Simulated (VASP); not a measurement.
# Ca3Mg (P1) in VASP: a series of runs

Ca3Mg is run at these levels: LDA; tasks: single point.

Everything below comes from runs of VASP 6.6.1. Logs are shortened: lines on timing, memory, paths and dates and some standing lists are left out, and cuts for length are marked.

## Step 1: The cell of the first run

The typed cell holds 8 atoms: a = 10.486 Å, b = 5.243 Å, c = 5.243 Å, α = 60.00°, β = 60.00°, γ = 60.00°.

## Step 2: Single point, LDA

INCAR

```
SYSTEM = Ca3Mg
PREC = Accurate ; ENCUT = 520
EDIFF = 1E-6 ; ISMEAR = -1
SIGMA = 0.1 ; LREAL = .FALSE.
LASPH = .TRUE. ; NELM = 120
ALGO = Normal ; ISIF = 2
LWAVE = .FALSE. ; LCHARG = .FALSE.
NBANDS = 42 ; GGA_COMPAT = .FALSE.
```

KPOINTS

```
regular mesh
0
G
  1 2 2
  0 0 0
```

POSCAR

```
Ca3Mg
1.0
    0.0000000000      7.4148830000      7.4148830000
    3.7074420000      0.0000000000      3.7074420000
    3.7074420000      3.7074420000      0.0000000000
Ca Mg
6 2
Direct
    0.2471219708      0.4822407202      0.5039761917
    0.1178579622      0.2696020599      0.2402966790
    0.3744916811      0.7321125995      0.7538593996
    0.7422600599      0.5073407757      0.5015661742
    0.6263239757      0.2543049898      0.2515966534
    0.8735021847      0.7505362188      0.7554204489
   -0.0049372323      0.0032432065     -0.0049165975
    0.4786978432     -0.0068158855      0.0414966708
```

Potentials or basis: VASP PAW LDA potentials, release 64 (Ca_sv, Mg).

Run with:

```bash
cat potpaw_LDA.64/Ca_sv/POTCAR potpaw_LDA.64/Mg/POTCAR > POTCAR
mpirun -np 1 vasp_std > vasp.out
```

OUTCAR:

```text
SYSTEM = Ca3Mg
   PREC = Accurate
   ENCUT = 520
   EDIFF = 1E-6
   ISMEAR = -1
   LREAL = .FALSE.
   LASPH = .TRUE.
   NELM = 120
   ISIF = 2

 ion  position               nearest neighbor table
   1  0.247  0.482  0.504-   2 3.15   2 3.16
   2  0.118  0.270  0.240-   8 3.10   7 3.14   1 3.15   1 3.16   7 3.23   7 3.24
   3  0.374  0.732  0.754-   8 3.05   4 3.15   8 3.17   8 3.25   7 3.25
   4  0.742  0.507  0.502-   5 3.15   3 3.15
   5  0.626  0.254  0.252-   4 3.15   7 3.16   8 3.17   8 3.29   8 3.39
   6  0.874  0.751  0.755-   7 3.15   7 3.20   7 3.26   8 3.38
   7  0.995  0.003  0.995-   2 3.14   6 3.15   5 3.16   6 3.20   2 3.23   2 3.24   3 3.25   6 3.26

   8  0.479  0.993  0.041-   3 3.05   2 3.10   3 3.17   5 3.17   3 3.25   5 3.29   6 3.38   5 3.39

  LATTYP: Found a trigonal (rhomboedric) cell.
 ALAT       =     9.0813399262
 COS(alpha) =     0.8333332884

  Lattice vectors:

 A1 = (   3.7074420000,  -7.4148830000,  -3.7074410000)
 A2 = (   3.7074420000,  -3.7074410000,  -7.4148830000)
 A3 = (   7.4148840000,  -3.7074410000,  -3.7074410000)

Analysis of symmetry for initial positions (statically):
=====================================================================
 Subroutine PRICEL returns:
 Original cell was already a primitive cell.

 Routine SETGRP: Setting up the symmetry group for a
 trigonal (rhombohedral) supercell.

 Subroutine GETGRP returns: Found  1 space group operations
 (whereof  1 operations were pure point group operations)
 out of a pool of 12 trial point group operations.

The static configuration has the point symmetry C_1 .

Analysis of symmetry for dynamics (positions and initial velocities):
=====================================================================
 Subroutine PRICEL returns:
 Original cell was already a primitive cell.

 Routine SETGRP: Setting up the symmetry group for a
 trigonal (rhombohedral) supercell.

 Subroutine GETGRP returns: Found  1 space group operations
 (whereof  1 operations were pure point group operations)
 out of a pool of 12 trial point group operations.

The dynamic configuration has the point symmetry C_1 .

 Subroutine INISYM returns: Found  1 space group operations
 (whereof  1 operations are pure point group operations),
 and found     1 'primitive' translations

----------------------------------------------------------------------------------------

[... 106 lines left out ...]
   IBRION =     -1    ionic relax: 0-MD 1-quasi-New 2-CG
   NFREE  =      0    steps in history (QN), initial steepest desc. (CG)
   ISIF   =      2    stress and relaxation
   ISYM   =      2    0-nonsym 1-usesym 2-fastsym
   POTIM  = 0.5000    time-step for ionic-motion
   TEBEG  =    0.0;   TEEND  =   0.0 temperature during run
   PSTRESS=    0.0 pullay stress
   NELECT =      64.0000    total number of electrons
   NUPDOWN=      -1.0000    fix difference up-down
   EMIN   =  10.00;   EMAX   =-10.00  energy-range for DOS
   EFERMI =   0.00;   METHOD = LEGACY
   ISMEAR =    -1;   SIGMA  =   0.10  broadening in eV -4-tet -1-fermi 0-gaus
   EFERMI_NEDOS =   21; number of points for ismear=-14 and -15
   IALGO  =     38    algorithm
   IMIX   =      4    mixing-type and parameters
     AMIX     =   0.40;   BMIX     =  1.00
     AMIX_MAG =   1.60;   BMIX_MAG =  1.00
  volume/ion in A,a.u.               =      25.48       171.94
  Fermi-wavevector in a.u.,A,eV,Ry     =   1.112689  2.102677 16.845059  1.238077
  Thomas-Fermi vector in A             =   2.249266
   LORBIT       =      0    0 simple, 1 ext, 2 COOP (PROOUT), +10 PAW based schemes
   GGA     = CA    functional components
   LHFCALC =     F    Hartree Fock is set to
   AEXX    =    0.0000 exact exchange contribution
   IVDW    =     0    specifies the selected vdW correction
   LEPSILON=     F    determine dielectric tensor
   LRPA    =     F    only Hartree local field effects (RPA)
 non-spin polarized calculation
  energy-cutoff  :      520.00
  volume of cell :      203.84
 maximum number of plane-waves:      5542
 NGX is ok and might be reduce to    80
   NGX = 39   NGY = 19   NGZ = 19

 number of electron      64.0000003 magnetization

 Free energy of the ion-electron system (eV)
  ---------------------------------------------------
  ext. energy  EPLUGINS =         0.00000000
  ---------------------------------------------------
  free energy    TOTEN  =       -15.61743495 eV

  energy without entropy =      -15.35003856  energy(sigma->0) =      -15.48373676

 E-fermi :   3.5661     XC(G=0):  -9.4171

 val. band max:        3.5562309694   @ k =   0.0000   0.0000   0.0000
 cond. band min:       3.5754394253   @ k =   0.0000   0.0000   0.0000
 fundamental gap:      0.0192084559
 Fermi energy:         3.5660893482

 k-point     1 :       0.0000    0.0000    0.0000
  band No.  band energies     occupation
      1     -36.9840      2.00000
      2     -36.9337      2.00000
      3     -36.8087      2.00000
      4     -36.7962      2.00000
      5     -36.7730      2.00000
      6     -36.7602      2.00000
[... 169 lines left out ...]
     41       5.3134      0.00000
     42       5.3402      0.00000

------------------------ aborting loop because EDIFF is reached ----------------------------------------

  FORCE on cell =-STRESS in cart. coord.  units (eV):
  Direction    XX          YY          ZZ          XY          YZ          ZX
  --------------------------------------------------------------------------------------
  -------------------------------------------------------------------------------------
  Total        7.3207354      7.3421411      7.2138468      0.1286538      0.0405951     -0.1543688
  in kB       57.5416437     57.7098942     56.7014894      1.0112308      0.3190815     -1.2133527
  external PRESSURE =      57.3176758 kB  Pullay stress =       0.0000000 kB

 VOLUME and BASIS-vectors are now :
 -----------------------------------------------------------------------------
  energy-cutoff  :      520.00
  volume of cell :      203.84
      direct lattice vectors                 reciprocal lattice vectors
     0.000000000  7.414883000  7.414883000    -0.067431947  0.067431947  0.067431947
     3.707442000  0.000000000  3.707442000     0.134863876 -0.134863876  0.134863876
     3.707442000  3.707442000  0.000000000     0.134863876  0.134863876 -0.134863876

 POSITION                                       TOTAL-FORCE (eV/Angst)
 -----------------------------------------------------------------------------------
      3.65634      3.70084      3.62026         0.105880     -0.041813      0.313723
      1.89042      1.76479      1.87344        -0.140228      0.145933     -0.471359
      5.50916      5.57170      5.49108         0.327794     -0.019730     -0.101294
      3.74046      7.36330      7.38471         0.008191      0.199263      0.124517
      1.87560      5.57690      5.58694        -0.019893     -0.058317     -0.340833
      5.58325      9.27759      9.25949         0.004544     -0.295340     -0.044460
      3.70124     11.06749      7.39030         0.138799      0.107540      0.073279
      3.83602      3.70333      7.23166        -0.425087     -0.037537      0.446426
 -----------------------------------------------------------------------------------
    total drift:                                0.000258      0.000284     -0.000530

  FREE ENERGIE OF THE ION-ELECTRON SYSTEM (eV)
  ---------------------------------------------------
  free  energy   TOTEN  =       -15.6174349541 eV

  energy  without entropy=      -15.3500385591  energy(sigma->0) =      -15.48373676
```

stdout:

```text
POSCAR found type information on POSCAR CaMg
 POSCAR found :  2 types and       8 ions
 scaLAPACK will be used
 LDA part: xc-table for (Slater(with rela. corr.)+CA(PZ))
 , standard interpolation
 -----------------------------------------------------------------------------
|                                                                             |
|           W    W    AA    RRRRR   N    N  II  N    N   GGGG   !!!           |
|           W    W   A  A   R    R  NN   N  II  NN   N  G    G  !!!           |
|           W    W  A    A  R    R  N N  N  II  N N  N  G       !!!           |
|           W WW W  AAAAAA  RRRRR   N  N N  II  N  N N  G  GGG   !            |
|           WW  WW  A    A  R   R   N   NN  II  N   NN  G    G                |
|           W    W  A    A  R    R  N    N  II  N    N   GGGG   !!!           |
|                                                                             |
|     Your reciprocal lattice and k-lattice belong to different lattice       |
|     classes:                                                                |
|                                                                             |
|        The reciprocal lattice is rhombohedral (trigonal),                   |
|        whereas your k-lattice is body-centered cubic.                       |
|                                                                             |
|     Results are often still useful ...                                      |
|                                                                             |
 -----------------------------------------------------------------------------

 POSCAR, INCAR and KPOINTS ok, starting setup
 FFT: planning ... GRIDC
 FFT: planning ... GRID_SOFT
 FFT: planning ... GRID
 WAVECAR not read
 entering main loop
```

Run time: 74 s. Hardware: 1 thread of Intel Xeon Platinum 8375C at 2.90GHz (Ice Lake), shared host; peak memory 0.26 GiB.

Results:

```
Free energy   : -15.6174 eV
Pressure      : 5.7 GPa
Largest force : 0.618 eV/Å
```

Forces on the atoms (eV/Å):
```
Ca   0.106 -0.042  0.314
Ca  -0.140  0.146 -0.471
Ca   0.328 -0.020 -0.101
Ca   0.008  0.199  0.125
Ca  -0.020 -0.058 -0.341
Ca   0.005 -0.295 -0.044
Mg   0.139  0.108  0.073
Mg  -0.425 -0.038  0.446
```

Caveat: the k points lie up to 0.73 Å⁻¹ apart.

## Step 3: Single point, LDA

This run uses another cell than the first one, of 29.30 Å³/atom.

INCAR

```
SYSTEM = Ca3Mg
PREC = Accurate
ENCUT = 520
EDIFF = 1E-6
ISMEAR = -1
SIGMA = 0.1
LREAL = .FALSE.
LASPH = .TRUE.
NELM = 120
ALGO = Normal
ISIF = 2
LWAVE = .FALSE.
LCHARG = .FALSE.
GGA = CA
NBANDS = 42
GGA_COMPAT = .FALSE.
```

KPOINTS is that of step 2.

POSCAR

```
Ca3Mg
1.0
    0.0000000000      7.7684700000      7.7684700000
    3.8842350000      0.0000000000      3.8842350000
    3.8842350000      3.8842350000      0.0000000000
Ca Mg
6 2
Direct
    0.2502377560      0.4826449738      0.5019864915
    0.1199296000      0.2661217717      0.2413542178
    0.3737192781      0.7388062257      0.7541276468
    0.7425515578      0.5061808825      0.5010686789
    0.6301143597      0.2513281251      0.2481604486
    0.8756520267      0.7528760490      0.7509433647
   -0.0019124100     -0.0007938500     -0.0067381351
    0.4832507559     -0.0015382694      0.0317977671
```

Potentials or basis: VASP PAW LDA potentials, release 64 (Ca_sv, Mg).

Run with:

```bash
cat potpaw_LDA.64/Ca_sv/POTCAR potpaw_LDA.64/Mg/POTCAR > POTCAR
mpirun -np 1 vasp_std > vasp.out
```

Wall time 49 s (1 thread of Intel Xeon Platinum 8375C at 2.90GHz (Ice Lake), shared host); peak memory 0.29 GiB.

It converged, with:

- Free energy: -16.2915 eV
- Pressure: 1.5 GPa
- Largest force: 0.366 eV/Å

Forces in eV/Å, atoms in the order of the input:
```
Ca   0.088 -0.024  0.253
Ca  -0.090  0.079 -0.332
Ca   0.135 -0.016 -0.082
Ca   0.014  0.151  0.154
Ca   0.035 -0.103 -0.234
Ca  -0.047 -0.156 -0.097
Mg   0.132  0.055  0.086
Mg  -0.266  0.015  0.252
```

Stress tensor (GPa, compression positive):
```
 1.48  0.07 -0.05
 0.07  1.48  0.02
-0.05  0.02  1.43
```

Levels at points of the mesh, in eV from the Fermi level:
| k point | band 28 | band 29 | band 30 | band 31 | band 32 | band 33 | band 34 | band 35 | band 36 | band 37 |
| --- | --- | --- | --- | --- | --- | --- | --- | --- | --- | --- |
| (0.00, 0.00, 0.00) | -0.27 | -0.25 | -0.05 | -0.03 | -0.02 | 0.15 | 0.16 | 0.95 | 1.00 | 1.03 |
| (0.00, 0.50, 0.00) | -2.26 | -0.96 | -0.57 | -0.25 | -0.24 | 0.10 | 0.12 | 0.98 | 0.99 | 1.07 |
| (0.00, 0.00, 0.50) | -2.26 | -0.96 | -0.58 | -0.26 | -0.25 | 0.11 | 0.12 | 0.95 | 0.98 | 1.02 |
| (0.00, 0.50, 0.50) | -2.26 | -0.96 | -0.57 | -0.26 | -0.24 | 0.11 | 0.11 | 0.95 | 0.99 | 1.00 |

Caveat: the k points lie up to 0.70 Å⁻¹ apart.
